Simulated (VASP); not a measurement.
# SrCu15O8 (a cell with a defect) in VASP: notebook

Aim: see how the results for SrCu15O8 (a cell with a defect) move with the level of theory and the settings. Levels: PBE, r2SCAN. Tasks: electric field gradients.

All numbers are computed with VASP 6.6.1; they aren't measurements. Logs are shortened: lines on timing, memory, paths and dates and some standing lists are left out, and cuts for length are marked.

### 1 The cell of the first run

The cell holds a defect, 24 atoms: a = 7.379 Å, b = 7.379 Å, c = 7.379 Å, α = 109.47°, β = 109.47°, γ = 109.47°.

### 2 Electric field gradients, PBE

File INCAR:

```
SYSTEM = SrCu15O8
PREC     = Accurate       ! precision mode
ENCUT    = 520            ! plane-wave cutoff, eV
EDIFF    = 1E-8           ! SCF threshold, eV
ISMEAR   = -1             ! smearing method
SIGMA    = 0.01           ! smearing width, eV
LREAL    = Auto         
LASPH    = .True.         ! aspherical terms in the spheres
NELM     = 100            ! most SCF steps
ALGO     = Normal         ! electronic algorithm
ISIF     = 2              ! what is computed and relaxed
LWAVE    = .False.        ! write WAVECAR
LCHARG   = .False.        ! write CHGCAR
GGA      = PE             ! functional
LEFG     = .True.       
NELECT   = 222.0        
NBANDS   = 130            ! bands
LUSENCCL = .False.
```

File KPOINTS:

```
Automatic mesh
0
Gamma
  3 3 3
  0 0 0
```

File POSCAR:

```
SrCu15O8
1.0
   -4.2600000000      4.2600000000      4.2600000000
    4.2600000000     -4.2600000000      4.2600000000
    4.2600000000      4.2600000000     -4.2600000000
Sr Cu O
1 15 8
Direct
    0.2500000000      0.2500000000      0.2500000000
    0.7500000000      0.7500000000      0.2500000000
    0.7500000000      0.2500000000      0.7500000000
    0.2500000000      0.7500000000      0.7500000000
    0.7500000000      0.5000000000      0.5000000000
    0.2500000000      0.0000000000      0.5000000000
    0.2500000000      0.5000000000      0.0000000000
    0.7500000000      0.0000000000      0.0000000000
    0.5000000000      0.5000000000      0.7500000000
    0.0000000000      0.0000000000      0.7500000000
    0.0000000000      0.5000000000      0.2500000000
    0.5000000000      0.0000000000      0.2500000000
    0.5000000000      0.7500000000      0.5000000000
    0.0000000000      0.2500000000      0.5000000000
    0.0000000000      0.7500000000      0.0000000000
    0.5000000000      0.2500000000      0.0000000000
    0.0000000000      0.0000000000      0.0000000000
    0.5000000000      0.5000000000      0.0000000000
    0.5000000000      0.0000000000      0.5000000000
    0.0000000000      0.5000000000      0.5000000000
    0.5000000000      0.5000000000      0.5000000000
    0.0000000000      0.0000000000      0.5000000000
    0.0000000000      0.5000000000      0.0000000000
    0.5000000000      0.0000000000      0.0000000000
```

Potentials or basis: VASP PAW PBE potentials, release 64 (Sr_sv, Cu, O).

The run is started by

```console
$ cat potpaw_PBE.64/Sr_sv/POTCAR potpaw_PBE.64/Cu/POTCAR potpaw_PBE.64/O/POTCAR > POTCAR
$ mpirun -np 1 vasp_std > vasp.out
```

OUTCAR:

```text
SYSTEM = SrCu15O8
   PREC = Accurate
   ENCUT = 520
   EDIFF = 1E-8
   ISMEAR = -1
   LREAL = Auto
   LASPH = .True.
   NELM = 100
   ISIF = 2
   GGA = PE
   NELECT = 222.0

 ion  position               nearest neighbor table
   1  0.250  0.250  0.250-  17 1.84  21 1.84   7 3.01   9 3.01  11 3.01  12 3.01  13 3.01  14 3.01
                            16 3.01   5 3.01   6 3.01  10 3.01  15 3.01   8 3.01  22 3.53  18 3.53
   2  0.750  0.750  0.250-  18 1.84  22 1.84
   3  0.750  0.250  0.750-  19 1.84  23 1.84
   4  0.250  0.750  0.750-  20 1.84  24 1.84
   5  0.750  0.500  0.500-  20 1.84  21 1.84   1 3.01
   6  0.250  0.000  0.500-  19 1.84  22 1.84   1 3.01
   7  0.250  0.500  0.000-  18 1.84  23 1.84   1 3.01
   8  0.750  0.000  0.000-  17 1.84  24 1.84   1 3.01
   9  0.500  0.500  0.750-  18 1.84  21 1.84   1 3.01
  10  0.000  0.000  0.750-  17 1.84  22 1.84   1 3.01
  11  0.000  0.500  0.250-  20 1.84  23 1.84   1 3.01
  12  0.500  0.000  0.250-  19 1.84  24 1.84   1 3.01
  13  0.500  0.750  0.500-  19 1.84  21 1.84   1 3.01
  14  0.000  0.250  0.500-  20 1.84  22 1.84   1 3.01
  15  0.000  0.750  0.000-  17 1.84  23 1.84   1 3.01
  16  0.500  0.250  0.000-  18 1.84  24 1.84   1 3.01
  17  0.000  0.000  0.000-   1 1.84   8 1.84  10 1.84  15 1.84
  18  0.500  0.500  0.000-   2 1.84   7 1.84   9 1.84  16 1.84   1 3.53
  19  0.500  0.000  0.500-   3 1.84   6 1.84  12 1.84  13 1.84   1 3.53
  20  0.000  0.500  0.500-   4 1.84   5 1.84  11 1.84  14 1.84   1 3.53
  21  0.500  0.500  0.500-   1 1.84   5 1.84   9 1.84  13 1.84
  22  0.000  0.000  0.500-   2 1.84   6 1.84  10 1.84  14 1.84   1 3.53
  23  0.000  0.500  0.000-   3 1.84   7 1.84  11 1.84  15 1.84   1 3.53
  24  0.500  0.000  0.000-   4 1.84   8 1.84  12 1.84  16 1.84   1 3.53

  LATTYP: Found a body centered cubic cell.
 ALAT       =     8.5200000000

  Lattice vectors:

 A1 = (  -4.2600000000,   4.2600000000,   4.2600000000)
 A2 = (   4.2600000000,  -4.2600000000,   4.2600000000)
 A3 = (   4.2600000000,   4.2600000000,  -4.2600000000)

Analysis of symmetry for initial positions (statically):
=====================================================================
 Subroutine PRICEL returns:
 Original cell was already a primitive cell.

 Routine SETGRP: Setting up the symmetry group for a
 body centered cubic supercell.

 Subroutine GETGRP returns: Found 12 space group operations
 (whereof  6 operations were pure point group operations)
 out of a pool of 48 trial point group operations.

The static configuration has the point symmetry C_3v.
 The point group associated with its full space group is D_3d.

Analysis of symmetry for dynamics (positions and initial velocities):
=====================================================================
 Subroutine PRICEL returns:
 Original cell was already a primitive cell.

 Routine SETGRP: Setting up the symmetry group for a
 body centered cubic supercell.

 Subroutine GETGRP returns: Found 12 space group operations
 (whereof  6 operations were pure point group operations)
 out of a pool of 48 trial point group operations.

The dynamic configuration has the point symmetry C_3v.
 The point group associated with its full space group is D_3d.

 Subroutine INISYM returns: Found 12 space group operations
 (whereof  6 operations are pure point group operations),
 and found     1 'primitive' translations

----------------------------------------------------------------------------------------

                                     Primitive cell

  volume of cell :     309.2351

  direct lattice vectors                    reciprocal lattice vectors
    -4.260000000  4.260000000  4.260000000     0.000000000  0.117370892  0.117370892
     4.260000000 -4.260000000  4.260000000     0.117370892  0.000000000  0.117370892
     4.260000000  4.260000000 -4.260000000     0.117370892  0.117370892  0.000000000

  length of vectors
     7.378536440  7.378536440  7.378536440     0.165987507  0.165987507  0.165987507

[... 111 lines left out ...]
   ISIF   =      2    stress and relaxation
   ISYM   =      2    0-nonsym 1-usesym 2-fastsym
   POTIM  = 0.5000    time-step for ionic-motion
   TEBEG  =    0.0;   TEEND  =   0.0 temperature during run
   PSTRESS=    0.0 pullay stress
   NELECT =     222.0000    total number of electrons
   NUPDOWN=      -1.0000    fix difference up-down
   EMIN   =  10.00;   EMAX   =-10.00  energy-range for DOS
   EFERMI =   0.00;   METHOD = LEGACY
   ISMEAR =    -1;   SIGMA  =   0.01  broadening in eV -4-tet -1-fermi 0-gaus
   EFERMI_NEDOS =   21; number of points for ismear=-14 and -15
   IALGO  =     38    algorithm
   IMIX   =      4    mixing-type and parameters
     AMIX     =   0.40;   BMIX     =  1.00
     AMIX_MAG =   1.60;   BMIX_MAG =  1.00
  volume/ion in A,a.u.               =      12.88        86.95
  Fermi-wavevector in a.u.,A,eV,Ry     =   1.465873  2.770098 29.235960  2.148782
  Thomas-Fermi vector in A             =   2.581678
   LORBIT       =      0    0 simple, 1 ext, 2 COOP (PROOUT), +10 PAW based schemes
   GGA     = PE    functional components
   LHFCALC =     F    Hartree Fock is set to
   AEXX    =    0.0000 exact exchange contribution
   IVDW    =     0    specifies the selected vdW correction
   LEPSILON=     F    determine dielectric tensor
   LRPA    =     F    only Hartree local field effects (RPA)
 non-spin polarized calculation
  energy-cutoff  :      520.00
  volume of cell :      309.24
 maximum number of plane-waves:      8391
   NGX = 27   NGY = 27   NGZ = 27

 number of electron     222.0000005 magnetization

 Free energy of the ion-electron system (eV)
  ---------------------------------------------------
  ext. energy  EPLUGINS =         0.00000000
  ---------------------------------------------------
  free energy    TOTEN  =      -109.60063137 eV

  energy without entropy =     -109.60063137  energy(sigma->0) =     -109.60063137

 E-fermi :   5.1683     XC(G=0): -11.0602

 val. band max:        4.8322392415   @ k =   0.3333   0.0000  -0.3333
 cond. band min:       5.4948832574   @ k =   0.0000   0.0000   0.0000
 fundamental gap:      0.6626440159
 Fermi energy:         5.1682802165

 k-point     1 :       0.0000    0.0000    0.0000
  band No.  band energies     occupation
      1     -28.4600      2.00000
      2     -16.7913      2.00000
      3     -15.2104      2.00000
      4     -14.8760      2.00000
      5     -14.8760      2.00000
      6     -14.8715      2.00000
[... 745 lines left out ...]
    122       8.1595      0.00000
    123       8.4921      0.00000
 [bands above 123 left out]

------------------------ aborting loop because EDIFF is reached ----------------------------------------

  FORCE on cell =-STRESS in cart. coord.  units (eV):
  Direction    XX          YY          ZZ          XY          YZ          ZX
  --------------------------------------------------------------------------------------
  -------------------------------------------------------------------------------------
  Total       17.9712399     17.9712399     17.9712399     15.4022791     15.4022791     15.4022791
  in kB       93.1107523     93.1107523     93.1107523     79.8007148     79.8007148     79.8007148
  external PRESSURE =      93.1107523 kB  Pullay stress =       0.0000000 kB

 VOLUME and BASIS-vectors are now :
 -----------------------------------------------------------------------------
  energy-cutoff  :      520.00
  volume of cell :      309.24
      direct lattice vectors                 reciprocal lattice vectors
    -4.260000000  4.260000000  4.260000000     0.000000000  0.117370892  0.117370892
     4.260000000 -4.260000000  4.260000000     0.117370892  0.000000000  0.117370892
     4.260000000  4.260000000 -4.260000000     0.117370892  0.117370892  0.000000000

 POSITION                                       TOTAL-FORCE (eV/Angst)
 -----------------------------------------------------------------------------------
      1.06500      1.06500      1.06500        -0.000000      0.000000     -0.000000
      1.06500      1.06500      5.32500        -0.000000      0.000000     -0.000000
      1.06500      5.32500      1.06500        -0.000000      0.000000     -0.000000
      5.32500      1.06500      1.06500        -0.000000      0.000000     -0.000000
      1.06500      3.19500      3.19500         0.247831      0.291718      0.291718
      1.06500      3.19500     -1.06500        -0.000000      0.371130     -0.371130
[... 16 lines left out ...]
      2.13000     -2.13000      2.13000        -0.063844      0.269752     -0.063844
     -2.13000      2.13000      2.13000         0.269752     -0.063844     -0.063844
 -----------------------------------------------------------------------------------
    total drift:                               -0.000000     -0.000000      0.000000

  FREE ENERGIE OF THE ION-ELECTRON SYSTEM (eV)
  ---------------------------------------------------
  free  energy   TOTEN  =      -109.6006313685 eV

  energy  without entropy=     -109.6006313685  energy(sigma->0) =     -109.60063137

 Electric field gradients (V/A^2)
---------------------------------------------------------------------
 ion       V_xx      V_yy      V_zz      V_xy      V_xz      V_yz
---------------------------------------------------------------------
   1      -0.000     0.000    -0.000  -280.187  -280.187  -280.187
   2       1.068     1.068    -2.135   -33.437   -32.163   -32.163
   3       1.068    -2.135     1.068   -32.163   -33.437   -32.163
   4      -2.135     1.068     1.068   -32.163   -32.163   -33.437
   5       3.131    -1.565    -1.565    33.203    33.203   -35.625
   6      -7.811     3.906     3.906    25.342    25.342   -38.339
[... 16 lines left out ...]
  23      -2.584     5.169    -2.584    -1.940    -0.615    -1.940
  24       5.169    -2.584    -2.584    -1.940    -1.940    -0.615
---------------------------------------------------------------------

 Electric field gradients after diagonalization (V/A^2)
 (convention: |V_zz| > |V_xx| > |V_yy|)
----------------------------------------------------------------------
 ion       V_xx      V_yy      V_zz     asymmetry (V_yy - V_xx)/ V_zz
----------------------------------------------------------------------
   1     280.187   280.187  -560.374       0.000
   2      34.504    30.680   -65.184       0.059
   3      34.504    30.680   -65.184       0.059
   4      34.504    30.680   -65.184       0.059
   5      34.071    34.059   -68.131       0.000
   6      42.245    17.109   -59.354       0.423
[... 16 lines left out ...]
  23      -4.018    -1.970     5.988       0.342
  24      -4.018    -1.970     5.988       0.342
----------------------------------------------------------------------

           NMR quadrupolar parameters

 Cq : quadrupolar parameter    Cq=e*Q*V_zz/h
 eta: asymmetry parameters     (V_yy - V_xx)/ V_zz
 Q  : nuclear electric quadrupole moment in mb (millibarn)
----------------------------------------------------------------------
 ion       Cq(MHz)       eta       Q (mb)
----------------------------------------------------------------------
   1      -1.355       0.000       1.000
   2      -0.158       0.059       1.000
   3      -0.158       0.059       1.000
   4      -0.158       0.059       1.000
   5      -0.165       0.000       1.000
   6      -0.144       0.423       1.000
[... 16 lines left out ...]
  23       0.014       0.342       1.000
  24       0.014       0.342       1.000
----------------------------------------------------------------------
```

It took 3.5 min on 1 × NVIDIA H100 80GB with 1 thread of AMD EPYC 7R13 (Zen 3), shared host; peak memory 1.5 GiB.

Results:

| Property | Result |
| --- | --- |
| Free energy | -109.6006 eV |
| Largest force | 11.657 eV/Å |
| Largest electric field gradient by atom | Sr -560.4; Cu -65.2, -68.1, -59.4 (each value once); O -67.1, +6.0 (each value once) V/Å² |

Forces on the atoms (eV/Å):
```
Sr   0.000  0.000  0.000
Cu   0.000  0.000  0.000
Cu   0.000  0.000  0.000
Cu   0.000  0.000  0.000
Cu   0.248  0.292  0.292
Cu   0.000  0.371 -0.371
Cu   0.000 -0.371  0.371
Cu  -0.248 -0.292 -0.292
Cu   0.292  0.292  0.248
Cu  -0.292 -0.292 -0.248
Cu   0.371 -0.371  0.000
Cu  -0.371  0.371  0.000
Cu   0.292  0.248  0.292
Cu   0.371  0.000 -0.371
Cu  -0.292 -0.248 -0.292
Cu  -0.371  0.000  0.371
O   -6.730 -6.730 -6.730
O    0.064  0.064 -0.270
O    0.064 -0.270  0.064
O   -0.270  0.064  0.064
O    6.730  6.730  6.730
O   -0.064 -0.064  0.270
O   -0.064  0.270 -0.064
O    0.270 -0.064 -0.064
```

Electric field gradients, principal values (V/Å²):
| atom | least | middle | greatest (by size) |
| --- | --- | --- | --- |
| 1 Sr | 280.187 | 280.187 | -560.374 |
| 2 Cu | 30.680 | 34.504 | -65.184 |
| 3 Cu | 30.680 | 34.504 | -65.184 |
| 4 Cu | 30.680 | 34.504 | -65.184 |
| 5 Cu | 34.059 | 34.071 | -68.131 |
| 6 Cu | 17.109 | 42.245 | -59.354 |
| 7 Cu | 17.109 | 42.245 | -59.354 |
| 8 Cu | 34.059 | 34.071 | -68.131 |
| 9 Cu | 34.059 | 34.071 | -68.131 |
| 10 Cu | 34.059 | 34.071 | -68.131 |
| 11 Cu | 17.109 | 42.245 | -59.354 |
| 12 Cu | 17.109 | 42.245 | -59.354 |
| 13 Cu | 34.059 | 34.071 | -68.131 |
| 14 Cu | 17.109 | 42.245 | -59.354 |
| 15 Cu | 34.059 | 34.071 | -68.131 |
| 16 Cu | 17.109 | 42.245 | -59.354 |
| 17 O | 33.547 | 33.547 | -67.095 |
| 18 O | -1.970 | -4.018 | 5.988 |
| 19 O | -1.970 | -4.018 | 5.988 |
| 20 O | -1.970 | -4.018 | 5.988 |
| 21 O | 33.547 | 33.547 | -67.095 |
| 22 O | -1.970 | -4.018 | 5.988 |
| 23 O | -1.970 | -4.018 | 5.988 |
| 24 O | -1.970 | -4.018 | 5.988 |

Caveat: the cell carries a net charge on a neutralising background, which shifts energy and pressure; the cell is charged against a uniform background, so pressure and absolute levels hang on convention; without QUAD_EFG the Cq values of the log hold for a quadrupole moment of 1 mb, not for the nuclei.

(Part 1 of 2 ends here.)
